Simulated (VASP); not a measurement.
# PaS (Pm-3m) in VASP: a series of runs, part 2 of 2

VASP 6.6.1. The steps go on from the part before.

## (3) Single point, r2SCAN, collinear spin

This run uses another cell than the first one, of 20.64 Å³/atom.

The input, POSCAR:

```
PaS
1.0
    3.4561734601      0.0000000000      0.0000000000
    0.0000000000      3.4561734601      0.0000000000
    0.0000000000      0.0000000000      3.4561734601
Pa S
1 1
Direct
    0.0000000000      0.0000000000      0.0000000000
    0.5000000000      0.5000000000      0.5000000000
```

The input, INCAR.step1:

```
PREC = Accurate ; ENCUT = 520
ISMEAR = -5 ; SIGMA = 0.05
LREAL = F ; LASPH = T
NELM = 150 ; ISPIN = 2
MAGMOM = 1.33 0 ; LMAXMIX = 6
NBANDS = 20 ; GGA = PE
ALGO = Normal ; EDIFF = 1E-4
LWAVE = T ; LCHARG = F
```

The input, INCAR.step2:

```
PREC = Accurate ; ENCUT = 520
EDIFF = 1E-7 ; ISMEAR = 0
SIGMA = 0.05 ; LREAL = F
LASPH = T ; NELM = 150
ALGO = Normal ; ISIF = 2
LWAVE = F ; LCHARG = F
ISPIN = 2 ; MAGMOM = 1.33 0
LORBIT = 10 ; LMAXMIX = 6
METAGGA = R2SCAN ; LMIXTAU = T
NBANDS = 20 ; ISTART = 1
```

The input, KPOINTS:

```
regular mesh
0
Gamma
  10 10 10
```

Potentials or basis: VASP PAW PBE potentials, release 64 (Pa, S).

Started as:

```sh
$ cat potpaw_PBE.64/Pa/POTCAR potpaw_PBE.64/S/POTCAR > POTCAR
$ cp INCAR.step1 INCAR
$ mpirun -np 1 vasp_std > vasp.out
$ cp INCAR.step2 INCAR
$ mpirun -np 1 vasp_std > vasp.out
```

OUTCAR:

```text
PREC = Accurate
   ENCUT = 520
   EDIFF = 1E-7
   ISMEAR = 0
   LREAL = F
   LASPH = T
   NELM = 150
   ISIF = 2
   ISPIN = 2
   LORBIT = 10
   METAGGA = R2SCAN
   ISTART = 1

 ion  position               nearest neighbor table
   1  0.000  0.000  0.000-   2 2.99   2 2.99   2 2.99   2 2.99   2 2.99   2 2.99   2 2.99   2 2.99

   2  0.500  0.500  0.500-   1 2.99   1 2.99   1 2.99   1 2.99   1 2.99   1 2.99   1 2.99   1 2.99

  LATTYP: Found a simple cubic cell.
 ALAT       =     3.4561734601

  Lattice vectors:

 A1 = (   3.4561734601,   0.0000000000,   0.0000000000)
 A2 = (   0.0000000000,   3.4561734601,   0.0000000000)
 A3 = (   0.0000000000,   0.0000000000,   3.4561734601)

Analysis of symmetry for initial positions (statically):
=====================================================================
 Subroutine PRICEL returns:
 Original cell was already a primitive cell.

 Routine SETGRP: Setting up the symmetry group for a
 simple cubic supercell.

 Subroutine GETGRP returns: Found 48 space group operations
 (whereof 48 operations were pure point group operations)
 out of a pool of 48 trial point group operations.

The static configuration has the point symmetry O_h .

Analysis of symmetry for dynamics (positions and initial velocities):
=====================================================================
 Subroutine PRICEL returns:
 Original cell was already a primitive cell.

 Routine SETGRP: Setting up the symmetry group for a
 simple cubic supercell.

 Subroutine GETGRP returns: Found 48 space group operations
 (whereof 48 operations were pure point group operations)
 out of a pool of 48 trial point group operations.

The dynamic configuration has the point symmetry O_h .

Analysis of structural, dynamic, and magnetic symmetry:
=====================================================================
 Subroutine PRICEL returns:
 Original cell was already a primitive cell.
[... 151 lines left out ...]
  ext. energy  EPLUGINS =         0.00000000
  ---------------------------------------------------
  free energy    TOTEN  =       -87.51831489 eV

  energy without entropy =      -87.51416478  energy(sigma->0) =      -87.51623984

 E-fermi :  11.9758     XC(G=0): -12.3081

 val. band max:       11.9748012269   @ k =   0.4000   0.3000   0.3000
 cond. band min:      11.9762739331   @ k =   0.5000   0.4000   0.0000
 fundamental gap:      0.0014727063
 Fermi energy:        11.9757603264

 spin component 1

 k-point     1 :       0.0000    0.0000    0.0000
  band No.  band energies     occupation
      1     -31.8974      1.00000
      2      -7.3457      1.00000
      3      -7.3457      1.00000
      4      -7.3457      1.00000
      5      -4.0633      1.00000
      6       8.3557      1.00000
[... 541 lines left out ...]
     19      17.0280      0.00000
     20      17.3416      0.00000

 [... further k-points ...]

 spin component 2

 k-point     1 :       0.0000    0.0000    0.0000
  band No.  band energies     occupation
      1     -31.0023      1.00000
      2      -6.7609      1.00000
      3      -6.7609      1.00000
      4      -6.7609      1.00000
      5      -4.0178      1.00000
      6       8.5057      1.00000
[... 541 lines left out ...]
     19      17.6448      0.00000
     20      17.7134      0.00000

 [... further k-points ...]

------------------------ aborting loop because EDIFF is reached ----------------------------------------

  FORCE on cell =-STRESS in cart. coord.  units (eV):
  Direction    XX          YY          ZZ          XY          YZ          ZX
  --------------------------------------------------------------------------------------
  -------------------------------------------------------------------------------------
  Total       -0.0645953     -0.0645953     -0.0645953      0.0000000     -0.0000000      0.0000000
  in kB       -2.5068310     -2.5068310     -2.5068310      0.0000000     -0.0000000      0.0000000
  external PRESSURE =      -2.5068310 kB  Pullay stress =       0.0000000 kB

 VOLUME and BASIS-vectors are now :
 -----------------------------------------------------------------------------
  energy-cutoff  :      520.00
  volume of cell :       41.28
      direct lattice vectors                 reciprocal lattice vectors
     3.456173460  0.000000000  0.000000000     0.289337330  0.000000000  0.000000000
     0.000000000  3.456173460  0.000000000     0.000000000  0.289337330  0.000000000
     0.000000000  0.000000000  3.456173460     0.000000000  0.000000000  0.289337330

 POSITION                                       TOTAL-FORCE (eV/Angst)
 -----------------------------------------------------------------------------------
      0.00000      0.00000      0.00000         0.000000      0.000000      0.000000
      1.72809      1.72809      1.72809         0.000000      0.000000      0.000000
 -----------------------------------------------------------------------------------
    total drift:                               -0.000000      0.000000      0.000000

  FREE ENERGIE OF THE ION-ELECTRON SYSTEM (eV)
  ---------------------------------------------------
  free  energy   TOTEN  =       -87.5183148938 eV

  energy  without entropy=      -87.5141647769  energy(sigma->0) =      -87.51623984

 total charge

# of ion       s       p       d       f       tot
--------------------------------------------------
    1        2.123   5.833   1.209   1.516  10.681
    2        1.307   2.444   0.000   0.000   3.752
--------------------------------------------------
tot          3.430   8.277   1.209   1.516  14.433

 magnetization (x)

# of ion       s       p       d       f       tot
--------------------------------------------------
    1        0.049   0.059   0.330   1.195   1.633
    2       -0.002  -0.047   0.000   0.000  -0.049
--------------------------------------------------
tot          0.047   0.011   0.330   1.195   1.583
```

OSZICAR.step1:

```text
N       E                     dE             d eps       ncg     rms          rms(c)
DAV:   1     0.151661326471E+03    0.15166E+03   -0.77282E+03  4480   0.954E+02
DAV:   2     0.212124144072E+01   -0.14954E+03   -0.13774E+03  4708   0.227E+02
DAV:   3    -0.145724291388E+02   -0.16694E+02   -0.15965E+02  5296   0.824E+01
DAV:   4    -0.157781377621E+02   -0.12057E+01   -0.11958E+01  7860   0.200E+01
DAV:   5    -0.157946619063E+02   -0.16524E-01   -0.16541E-01  5568   0.189E+00    0.275E+01
DAV:   6    -0.158155918323E+02   -0.20930E-01   -0.20684E-01  6192   0.305E+00    0.165E+01
DAV:   7    -0.158664780846E+02   -0.50886E-01   -0.26387E-01  6520   0.318E+00    0.413E+00
DAV:   8    -0.158179186674E+02    0.48559E-01   -0.14376E-01  5512   0.247E+00    0.102E+00
DAV:   9    -0.158088209646E+02    0.90977E-02   -0.79276E-03  6080   0.589E-01    0.250E-01
DAV:  10    -0.158089183155E+02   -0.97351E-04   -0.88111E-04  6608   0.193E-01
   1 F= -.15808918E+02 E0= -.15808918E+02  d E =0.000000E+00  mag=     0.7810
```

Wall time 4 min (1 thread of Intel Xeon 6975P-C (Granite Rapids), shared host); peak memory 0.25 GiB.

What came out:

```
Free energy                                           : -87.5183 eV
Pressure                                              : -0.3 GPa
Net moment                                            : 1.93 μB per cell
Site moments                                          : Pa +1.63; S -0.05 μB
Valence electrons inside the program's atomic spheres : Pa 10.68; S 3.75
```

Levels at points of the mesh, in eV from the Fermi level:
Spin up:
| k point | band 8 | band 9 | band 10 | band 11 | band 12 | band 13 |
| --- | --- | --- | --- | --- | --- | --- |
| (0.00, 0.00, 0.00) | -3.62 | -3.47 | -3.47 | 0.72 | 0.72 | 0.72 |
| (0.50, 0.00, 0.00) | -4.50 | -2.24 | -0.56 | -0.21 | 0.40 | 0.48 |
| (0.50, 0.50, 0.00) | -3.84 | -2.64 | 0.03 | 0.03 | 0.98 | 1.19 |
| (0.50, 0.50, 0.50) | -7.56 | 0.23 | 0.23 | 0.23 | 0.94 | 1.58 |
Spin down:
```tsv
k point	band 6	band 7	band 8	band 9	band 10	band 11	band 12	band 13
(0.00, 0.00, 0.00)	-3.47	-3.47	-3.47	-2.01	-2.01	1.32	1.32	1.32
(0.50, 0.00, 0.00)	-7.60	-4.43	-4.43	-0.37	-0.11	1.38	1.42	1.42
(0.50, 0.50, 0.00)	-5.10	-5.10	-3.72	-1.03	1.34	1.56	1.56	1.60
(0.50, 0.50, 0.50)	-7.47	-7.47	-7.47	1.83	1.83	1.83	2.15	2.15
```

Caveat: the PAW data sets were made with another functional, which shifts forces and pressure a little; spin-orbit coupling is left out, which moves the levels of the heavy elements.

## (4) Single point, r2SCAN, collinear spin (21.28 Å³/atom)

This run uses another cell than the first one, of 21.28 Å³/atom.

The input, POSCAR:

```
PaS
1.0
    3.4913147831      0.0000000000      0.0000000000
    0.0000000000      3.4913147831      0.0000000000
    0.0000000000      0.0000000000      3.4913147831
Pa S
1 1
Direct
    0.0000000000      0.0000000000      0.0000000000
    0.5000000000      0.5000000000      0.5000000000
```

The input, INCAR.step1:

```
SYSTEM = PaS
ALGO = Normal ; EDIFF = 1E-4
ENCUT = 520 ; GGA = PE
ISMEAR = 0 ; ISPIN = 2
LASPH = .TRUE. ; LCHARG = .FALSE.
LMAXMIX = 6 ; LREAL = .FALSE.
LWAVE = .TRUE. ; MAGMOM = 1.29 0
NBANDS = 20 ; NELM = 150
PREC = Accurate ; SIGMA = 0.05
```

The input, INCAR.step2:

```
SYSTEM = PaS
ALGO = Normal ; EDIFF = 1E-6
ENCUT = 520 ; ISIF = 2
ISMEAR = 0 ; ISPIN = 2
ISTART = 1 ; LASPH = .TRUE.
LCHARG = .TRUE. ; LELF = .TRUE.
LMAXMIX = 6 ; LMIXTAU = .TRUE.
LORBIT = 11 ; LREAL = .FALSE.
LVHAR = .TRUE. ; LWAVE = .FALSE.
MAGMOM = 1.29 0 ; METAGGA = R2SCAN
NBANDS = 20 ; NELM = 150
PREC = Accurate ; SIGMA = 0.05
```

The input, KPOINTS:

```
k-points
0
G
  10 10 10
  0 0 0
```

Started as:

```sh
$ cat potpaw_PBE.64/Pa/POTCAR potpaw_PBE.64/S/POTCAR > POTCAR
$ cp INCAR.step1 INCAR
$ mpirun -np 1 vasp_std > vasp.out
$ cp INCAR.step2 INCAR
$ mpirun -np 1 vasp_std > vasp.out
```

Wall time 3 min (1 thread of Intel Xeon 6975P-C (Granite Rapids), shared host); peak memory 0.25 GiB.

Results (log left out):

```
Free energy                                           : -87.5091 eV
Pressure                                              : -2.6 GPa
Net moment                                            : 2.16 μB per cell
Site moments                                          : Pa +1.79; S -0.05 μB
Valence electrons inside the program's atomic spheres : Pa 10.64; S 3.74
```

Levels at points of the mesh, in eV from the Fermi level:
Spin up:
```
           k point  band 9  band 10  band 11  band 12  band 13  band 14
(0.00, 0.00, 0.00)   -3.47    -3.47     0.75     0.75     0.75     0.75
(0.50, 0.00, 0.00)   -2.32    -0.47    -0.24     0.38     0.47     0.47
(0.50, 0.50, 0.00)   -2.73    -0.02    -0.02     0.87     1.16     1.16
(0.50, 0.50, 0.50)    0.17     0.17     0.17     0.87     1.58     1.58
```
Spin down:
| k point | band 4 | band 5 | band 6 | band 7 | band 8 | band 9 | band 10 | band 11 | band 12 | band 13 |
| --- | --- | --- | --- | --- | --- | --- | --- | --- | --- | --- |
| (0.00, 0.00, 0.00) | -18.73 | -15.89 | -3.49 | -3.49 | -3.49 | -1.77 | -1.77 | 1.39 | 1.39 | 1.39 |
| (0.50, 0.00, 0.00) | -18.53 | -13.92 | -7.47 | -4.39 | -4.39 | -0.15 | 0.01 | 1.49 | 1.49 | 1.51 |
| (0.50, 0.50, 0.00) | -18.38 | -15.07 | -5.10 | -5.10 | -3.70 | -0.88 | 1.27 | 1.62 | 1.62 | 1.66 |
| (0.50, 0.50, 0.50) | -19.62 | -14.34 | -7.31 | -7.31 | -7.31 | 1.93 | 1.93 | 1.93 | 2.17 | 2.17 |

Caveat: the PAW data sets were made with another functional, which shifts forces and pressure a little; spin-orbit coupling is left out, which moves the levels of the heavy elements.

## (5) Summary

| level | cell | k mesh | gap on the mesh (eV) | pressure (GPa) | moment (μB) |
| --- | --- | --- | --- | --- | --- |
| PBE | a = 3.430 Å, 2 atoms | 6 × 6 × 6 | none | -2.8 | 0.78 |
| r2SCAN | a = 3.456 Å, 2 atoms | 10 × 10 × 10 | none | -0.3 | 1.93 |
| r2SCAN | a = 3.491 Å, 2 atoms | 10 × 10 × 10 | none | -2.6 | 2.16 |

Alike in all rows: task single point; potentials or basis VASP PAW PBE potentials, release 64 (Pa, S); spin collinear; cutoff (eV) 520; smearing gaussian 0.05 eV.

Caveats: spin-orbit coupling is left out, which moves the levels of the heavy elements; the PAW data sets were made with another functional, which shifts forces and pressure a little (at least some runs).

Absolute energies hang on the potentials; compare differences alone.

The gap in the log of VASP goes by the Fermi energy; the results here count the filled bands.